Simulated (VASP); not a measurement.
# GaB2As3 (Cmc2_1) in VASP: single point with PBE

Aim: the single point of GaB2As3 with PBE.

Program: VASP 6.6.1. These are calculated values, not measurements. Logs are shortened: lines on timing, memory, paths and dates and some standing lists are left out, and cuts for length are marked.

**1. The cell of the first run**

Symmetry: Cmc2_1, No. 36, orthorhombic system. Conventional cell: a = 10.800 Å, b = 6.239 Å, c = 5.917 Å, α = 90.00°, β = 90.00°, γ = 90.00°. Ga (site symmetry m) has 4 As at 2.43 to 2.45 Å within 3.2 Å. B (site symmetry 1) has 4 As at 2.10 to 2.14 Å within 2.8 Å. Within 2.8 Å of As (site symmetry 1) lie 3 B at 2.10 to 2.14 Å and 1 Ga at 2.45 Å. Within 2.8 Å of As (site symmetry m) lie 2 B at 2.10 Å and 2 Ga at 2.43 to 2.45 Å.

**2. Single point, PBE**

INCAR

```
PREC = Accurate
ENCUT = 520
EDIFF = 1E-6
ISMEAR = 0
SIGMA = 0.02
LREAL = F
LASPH = T
NELM = 100
ALGO = Normal
ISIF = 2
LWAVE = F
LCHARG = F
GGA = PE
NBANDS = 46
```

KPOINTS

```
regular mesh
0
Gamma
  6 6 6
```

POSCAR

```
GaB2As3
1.0
    5.3997715869     -3.1197311391      0.0000000000
    5.3997715869      3.1197311391      0.0000000000
    0.0000000000      0.0000000000      5.9173857705
Ga B As
2 4 6
Direct
    0.1695368500      0.8304631500      0.4998491021
    0.8304631500      0.1695368500      0.9998491021
    0.4834137084      0.1717148909      0.5016726905
    0.8282851091      0.5165862916      0.5016726905
    0.1717148909      0.4834137084      0.0016726905
    0.5165862916      0.8282851091      0.0016726905
    0.4658876629      0.1605093108      0.1415962902
    0.2135775039      0.7864224961      0.0916129666
    0.8394906892      0.5341123371      0.1415962902
    0.1605093108      0.4658876629      0.6415962902
    0.7864224961      0.2135775039      0.5916129666
    0.5341123371      0.8394906892      0.6415962902
```

Potentials or basis: VASP PAW PBE potentials, release 64 (Ga_d, B, As).

Launch:

```bash
$ cat potpaw_PBE.64/Ga_d/POTCAR potpaw_PBE.64/B/POTCAR potpaw_PBE.64/As/POTCAR > POTCAR
$ mpirun -np 1 vasp_std > vasp.out
```

OUTCAR:

```text
PREC = Accurate
   ENCUT = 520
   EDIFF = 1E-6
   ISMEAR = 0
   LREAL = F
   LASPH = T
   NELM = 100
   ISIF = 2
   GGA = PE

 ion  position               nearest neighbor table
   1  0.170  0.830  0.500-   8 2.43  10 2.45  12 2.45  11 2.45
   2  0.830  0.170  1.000-  11 2.43   9 2.45   7 2.45   8 2.45
   3  0.483  0.172  0.502-  11 2.10  10 2.10  12 2.10   7 2.14
   4  0.828  0.517  0.502-  11 2.10  12 2.10  10 2.10   9 2.14
   5  0.172  0.483  0.002-   8 2.10   7 2.10   9 2.10  10 2.14
   6  0.517  0.828  0.002-   8 2.10   9 2.10   7 2.10  12 2.14
   7  0.466  0.161  0.142-   5 2.10   6 2.10   3 2.14   2 2.45
   8  0.214  0.786  0.092-   5 2.10   6 2.10   1 2.43   2 2.45
   9  0.839  0.534  0.142-   6 2.10   5 2.10   4 2.14   2 2.45
  10  0.161  0.466  0.642-   3 2.10   4 2.10   5 2.14   1 2.45
  11  0.786  0.214  0.592-   3 2.10   4 2.10   2 2.43   1 2.45
  12  0.534  0.839  0.642-   4 2.10   3 2.10   6 2.14   1 2.45

  LATTYP: Found a base centered orthorhombic cell.
 ALAT       =     6.2394622782
 B/A-ratio  =     1.7308451742
 C/A-ratio  =     0.9483807268

  Lattice vectors:

 A1 = (  -5.3997715869,  -3.1197311391,   0.0000000000)
 A2 = (   5.3997715869,  -3.1197311391,   0.0000000000)
 A3 = (   0.0000000000,   0.0000000000,   5.9173857705)

Analysis of symmetry for initial positions (statically):
=====================================================================
 Subroutine PRICEL returns:
 Original cell was already a primitive cell.

 Routine SETGRP: Setting up the symmetry group for a
 base centered orthorhombic supercell.

 Subroutine GETGRP returns: Found  4 space group operations
 (whereof  2 operations were pure point group operations)
 out of a pool of  8 trial point group operations.

The static configuration has the point symmetry C_1h.
 The point group associated with its full space group is C_2v.

Analysis of symmetry for dynamics (positions and initial velocities):
=====================================================================
 Subroutine PRICEL returns:
 Original cell was already a primitive cell.

 Routine SETGRP: Setting up the symmetry group for a
 base centered orthorhombic supercell.

 Subroutine GETGRP returns: Found  4 space group operations
 (whereof  2 operations were pure point group operations)
 out of a pool of  8 trial point group operations.

The dynamic configuration has the point symmetry C_1h.
 The point group associated with its full space group is C_2v.

 Subroutine INISYM returns: Found  4 space group operations
 (whereof  2 operations are pure point group operations),
 and found     1 'primitive' translations

----------------------------------------------------------------------------------------

                                     Primitive cell

  volume of cell :     199.3666

  direct lattice vectors                    reciprocal lattice vectors
     5.399771587 -3.119731139  0.000000000     0.092596509 -0.160270221  0.000000000
     5.399771587  3.119731139  0.000000000     0.092596509  0.160270221  0.000000000
     0.000000000  0.000000000  5.917385771     0.000000000  0.000000000  0.168993545

  length of vectors
     6.236205222  6.236205222  5.917385771     0.185096346  0.185096346  0.168993545

  position of ions in fractional coordinates (direct lattice)
     0.169536850  0.830463150  0.499849102
     0.830463150  0.169536850  0.999849102
     0.483413708  0.171714891  0.501672691
     0.828285109  0.516586292  0.501672691
     0.171714891  0.483413708  0.001672691
     0.516586292  0.828285109  0.001672691
     0.465887663  0.160509311  0.141596290
     0.213577504  0.786422496  0.091612967
     0.839490689  0.534112337  0.141596290
     0.160509311  0.465887663  0.641596290
     0.786422496  0.213577504  0.591612967
     0.534112337  0.839490689  0.641596290

  ion indices of the primitive-cell ions
   primitive index   ion index
                 1           1
                 2           2
                 3           3
                 4           4
                 5           5
                 6           6
                 7           7
                 8           8
                 9           9
                10          10
                11          11
                12          12

----------------------------------------------------------------------------------------

 KPOINTS: regular mesh

Automatic generation of k-mesh.
 Grid dimensions read from file:
 generate k-points for:    6    6    6

 Generating k-lattice:

  Cartesian coordinates                     Fractional coordinates (reciprocal lattice)
     0.015432752 -0.026711704  0.000000000     0.166666667  0.000000000  0.000000000
     0.015432752  0.026711704  0.000000000     0.000000000  0.166666667  0.000000000
     0.000000000  0.000000000  0.028165591     0.000000000  0.000000000  0.166666667

  Length of vectors
     0.030849391  0.030849391  0.028165591

  Shift w.r.t. Gamma in fractional coordinates (k-lattice)
     0.000000000  0.000000000  0.000000000

 Subroutine IBZKPT returns following result:
 ===========================================

 Found     52 irreducible k-points:

 Following reciprocal coordinates:
            Coordinates               Weight
  0.000000  0.000000  0.000000      1.000000
  0.166667  0.000000  0.000000      4.000000
  0.333333 -0.000000  0.000000      4.000000
  0.500000 -0.000000  0.000000      2.000000
  0.166667  0.166667  0.000000      2.000000
  0.333333  0.166667  0.000000      4.000000
[... 16 lines left out ...]
  0.333333  0.333333  0.166667      4.000000
  0.500000  0.333333  0.166667      8.000000
 [... further k-points ...]
   k-points           NKPTS =     52   k-points in BZ     NKDIM =     52   number of bands    NBANDS=     46
   number of dos      NEDOS =    301   number of ions     NIONS =     12
   total plane-waves  NPLWV = 110592
   dimension x,y,z NGX =    48 NGY =   48 NGZ =   48
   dimension x,y,z NGXF=    96 NGYF=   96 NGZF=   96
   ions per type =               2   4   6
   NGX,Y,Z   is equivalent  to a cutoff of  12.80, 12.80, 13.49 a.u.
   NGXF,Y,Z  is equivalent  to a cutoff of  25.59, 25.59, 26.97 a.u.
 SYSTEM =  unknown system
   PREC   = accura    normal or accurate (medium, high low for compatibility)
   ISTART =      0    job   : 0-new  1-cont  2-samecut
   ICHARG =      2    charge: 1-file 2-atom 10-const
   ISPIN  =      1    spin polarized calculation?
   LNONCOLLINEAR =      F non collinear calculations
   LSORBIT =      F    spin-orbit coupling
   LASPH  =      T    aspherical Exc in radial PAW
   ENCUT  =  520.0 eV  38.22 Ry    6.18 a.u.  11.60 11.60 11.00*2*pi/ulx,y,z
   NELM   =    100;   NELMIN=  2; NELMDL= -5     # of ELM steps
   EDIFF  = 0.1E-05   stopping-criterion for ELM
   LREAL  =      F    real-space projection
   EDIFFG = 0.1E-04   stopping-criterion for IOM
   NSW    =      0    number of steps for IOM
   IBRION =     -1    ionic relax: 0-MD 1-quasi-New 2-CG
   NFREE  =      0    steps in history (QN), initial steepest desc. (CG)
   ISIF   =      2    stress and relaxation
   ISYM   =      2    0-nonsym 1-usesym 2-fastsym
   POTIM  = 0.5000    time-step for ionic-motion
   TEBEG  =    0.0;   TEEND  =   0.0 temperature during run
   PSTRESS=    0.0 pullay stress
   NELECT =      68.0000    total number of electrons
   NUPDOWN=      -1.0000    fix difference up-down
   EMIN   =  10.00;   EMAX   =-10.00  energy-range for DOS
   EFERMI =   0.00;   METHOD = LEGACY
   ISMEAR =     0;   SIGMA  =   0.02  broadening in eV -4-tet -1-fermi 0-gaus
   EFERMI_NEDOS =   21; number of points for ismear=-14 and -15
   IALGO  =     38    algorithm
   IMIX   =      4    mixing-type and parameters
     AMIX     =   0.40;   BMIX     =  1.00
     AMIX_MAG =   1.60;   BMIX_MAG =  1.00
  volume/ion in A,a.u.               =      16.61       112.12
  Fermi-wavevector in a.u.,A,eV,Ry     =   1.143827  2.161520 17.801048  1.308340
  Thomas-Fermi vector in A             =   2.280521
   LORBIT       =      0    0 simple, 1 ext, 2 COOP (PROOUT), +10 PAW based schemes
   GGA     = PE    functional components
   LHFCALC =     F    Hartree Fock is set to
   AEXX    =    0.0000 exact exchange contribution
   IVDW    =     0    specifies the selected vdW correction
   LEPSILON=     F    determine dielectric tensor
   LRPA    =     F    only Hartree local field effects (RPA)
 non-spin polarized calculation
 Gauss-broadening in eV      SIGMA  =   0.02
  energy-cutoff  :      520.00
  volume of cell :      199.37
 maximum number of plane-waves:      5398
 NGX is ok and might be reduce to    48

 number of electron      67.9999994 magnetization

 Free energy of the ion-electron system (eV)
  ---------------------------------------------------
  ext. energy  EPLUGINS =         0.00000000
  ---------------------------------------------------
  free energy    TOTEN  =       -61.00750536 eV

  energy without entropy =      -61.00750536  energy(sigma->0) =      -61.00750536

 E-fermi :   5.4878     XC(G=0): -10.2086

 val. band max:        5.3515506966   @ k =   0.0000   0.0000   0.0000
 cond. band min:       6.2467564898   @ k =   0.5000  -0.0000   0.0000
 fundamental gap:      0.8952057932
 Fermi energy:         5.4877521863

 k-point     1 :       0.0000    0.0000    0.0000
  band No.  band energies     occupation
      1      -9.7822      2.00000
      2      -9.7470      2.00000
      3      -9.7134      2.00000
      4      -9.7126      2.00000
      5      -9.6962      2.00000
      6      -9.6628      2.00000
[... 38 lines left out ...]
     45      10.7387      0.00000
     46      11.2056      0.00000

 k-point     2 :       0.1667    0.0000    0.0000
  band No.  band energies     occupation
      1      -9.7815      2.00000
      2      -9.7466      2.00000
      3      -9.7189      2.00000
      4      -9.7105      2.00000
      5      -9.6982      2.00000
      6      -9.6628      2.00000
[... 38 lines left out ...]
     45      10.5645      0.00000
     46      10.6344      0.00000

 k-point     3 :       0.3333   -0.0000    0.0000
  band No.  band energies     occupation
      1      -9.7784      2.00000
      2      -9.7483      2.00000
      3      -9.7258      2.00000
      4      -9.7096      2.00000
      5      -9.6986      2.00000
      6      -9.6630      2.00000
[... 38 lines left out ...]
     45       9.9008      0.00000
     46      10.4019      0.00000

 k-point     4 :       0.5000   -0.0000    0.0000
  band No.  band energies     occupation
      1      -9.7759      2.00000
      2      -9.7504      2.00000
      3      -9.7286      2.00000
      4      -9.7092      2.00000
      5      -9.6979      2.00000
      6      -9.6630      2.00000
[... 920 lines left out ...]
     45       9.9668      0.00000
     46      10.2460      0.00000

 k-point    23 :       0.3333    0.3333    0.1667
  band No.  band energies     occupation
      1      -9.7772      2.00000
      2      -9.7460      2.00000
      3      -9.7278      2.00000
      4      -9.7138      2.00000
      5      -9.6946      2.00000
      6      -9.6662      2.00000
[... 38 lines left out ...]
     45       9.9663      0.00000
     46      10.3466      0.00000

 k-point    24 :       0.5000    0.3333    0.1667
  band No.  band energies     occupation
      1      -9.7756      2.00000
      2      -9.7461      2.00000
      3      -9.7307      2.00000
      4      -9.7133      2.00000
      5      -9.6945      2.00000
      6      -9.6659      2.00000
[... 38 lines left out ...]
     45       9.6863      0.00000
     46       9.8177      0.00000

 [... further k-points ...]
[... 5 lines left out ...]
  --------------------------------------------------------------------------------------
  -------------------------------------------------------------------------------------
  Total        0.4761402      0.4842416      0.4664537      0.0000000      0.0000000      0.0000000
  in kB        3.8264231      3.8915285      3.7485791      0.0000000      0.0000000      0.0000000
  external PRESSURE =       3.8221769 kB  Pullay stress =       0.0000000 kB

 VOLUME and BASIS-vectors are now :
 -----------------------------------------------------------------------------
  energy-cutoff  :      520.00
  volume of cell :      199.37
      direct lattice vectors                 reciprocal lattice vectors
     5.399771587 -3.119731139  0.000000000     0.092596509 -0.160270221  0.000000000
     5.399771587  3.119731139  0.000000000     0.092596509  0.160270221  0.000000000
     0.000000000  0.000000000  5.917385771     0.000000000  0.000000000  0.168993545

 POSITION                                       TOTAL-FORCE (eV/Angst)
 -----------------------------------------------------------------------------------
      5.39977      2.06191      2.95780        -0.000000     -0.001269      0.001305
      5.39977     -2.06191      5.91649        -0.000000      0.001269      0.001305
      3.53754     -0.97242      2.96859        -0.002459      0.002477     -0.006584
      7.26200     -0.97242      2.96859         0.002459      0.002477     -0.006584
      3.53754      0.97242      0.00990        -0.002459     -0.002477     -0.006584
      7.26200      0.97242      0.00990         0.002459     -0.002477     -0.006584
      3.38240     -0.95270      0.83788         0.009105     -0.004547      0.001508
      5.39977      1.78712      0.54211        -0.000000      0.012188      0.008847
      7.41714     -0.95270      0.83788        -0.009105     -0.004547      0.001508
      3.38240      0.95270      3.79657         0.009105      0.004547      0.001508
      5.39977     -1.78712      3.50080        -0.000000     -0.012188      0.008847
      7.41714      0.95270      3.79657        -0.009105      0.004547      0.001508
 -----------------------------------------------------------------------------------
    total drift:                               -0.000000      0.000000     -0.002491

  FREE ENERGIE OF THE ION-ELECTRON SYSTEM (eV)
  ---------------------------------------------------
  free  energy   TOTEN  =       -61.0075053555 eV

  energy  without entropy=      -61.0075053555  energy(sigma->0) =      -61.00750536
```

Run time: 12 min. Hardware: 1 thread of Intel Xeon 8481C, shared host; peak memory 0.59 GiB.

What came out:

* Free energy: -61.0075 eV
* Pressure: 0.4 GPa
* Largest force: 0.015 eV/Å
* Band gap on the k mesh: 0.90 eV (least direct gap 1.18 eV)

Forces on the atoms (eV/Å):
```
Ga   0.000 -0.001  0.001
Ga   0.000  0.001  0.001
B   -0.002  0.002 -0.007
B    0.002  0.002 -0.007
B   -0.002 -0.002 -0.007
B    0.002 -0.002 -0.007
As   0.009 -0.005  0.002
As   0.000  0.012  0.009
As  -0.009 -0.005  0.002
As   0.009  0.005  0.002
As   0.000 -0.012  0.009
As  -0.009  0.005  0.002
```

Levels at points of the mesh, in eV from the valence-band top:
```csv
k point,band 32,band 33,band 34,band 35,band 36,band 37
"(0.00, 0.00, 0.00)",-0.28,-0.04,0.00,1.18,1.66,1.74
"(0.50, 0.00, 0.00)",-1.83,-1.49,-1.20,0.90,2.57,2.91
"(0.50, 0.50, 0.00)",-1.74,-1.47,-1.11,0.90,2.53,2.63
"(0.00, 0.00, 0.50)",-1.00,-0.99,-0.99,2.02,2.02,2.05
"(0.50, 0.00, 0.50)",-2.22,-1.83,-1.83,1.31,1.31,2.50
"(0.50, 0.50, 0.50)",-2.14,-2.09,-2.09,1.44,1.44,2.42
```

A k mesh can miss the band edges.
